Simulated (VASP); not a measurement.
Input of a VASP 6.6.1 run:

Contents of INCAR:

```
PREC = Accurate ; ENCUT = 500
EDIFF = 1E-6 ; ISMEAR = 0
SIGMA = 0.1 ; LREAL = F
LASPH = T ; NELM = 120
ALGO = Normal ; ISIF = 2
LWAVE = F ; LCHARG = F
GGA = PE ; NBANDS = 18
GGA_COMPAT = F
```

File KPOINTS:

```
regular mesh
0
Gamma
  2 2 2
```

File POSCAR:

```
Al3Pd
1.0
    4.0261111134     -0.0217623859     -0.0221883929
   -0.0217623859      3.9215980308      0.0236666339
   -0.0221883929      0.0236666339      3.9853406024
Al Pd
3 1
Direct
   -0.0134905822      0.5110067534      0.5066749913
    0.5104671937      0.0047700051      0.4980923938
    0.4691234100      0.5057713553      0.0056699637
    0.0094450547     -0.0011650214      0.0071644243
```

Potentials or basis: VASP PAW PBE potentials, release 64 (Al, Pd).

The run is started by

```sh
$ cat potpaw_PBE.64/Al/POTCAR potpaw_PBE.64/Pd/POTCAR > POTCAR
$ mpirun -np 1 vasp_std > vasp.out
```

Task: What does it give for the largest force?

Result: 0.383 eV/Å.

Task: Estimate the pressure.

Result: -2.4 GPa.

Forces on the atoms (eV/Å):
```
Al  -0.088 -0.014  0.012
Al  -0.290 -0.045  0.123
Al   0.014  0.032 -0.017
Pd   0.364  0.027 -0.118
```

Caveat: the k points lie up to 0.80 Å⁻¹ apart.

The PBE single point behind this (4 atoms in its input) needed 4.3 s of wall time on one MPI rank of Intel Xeon 6975P-C (Granite Rapids). The host was shared, so the time is rough.
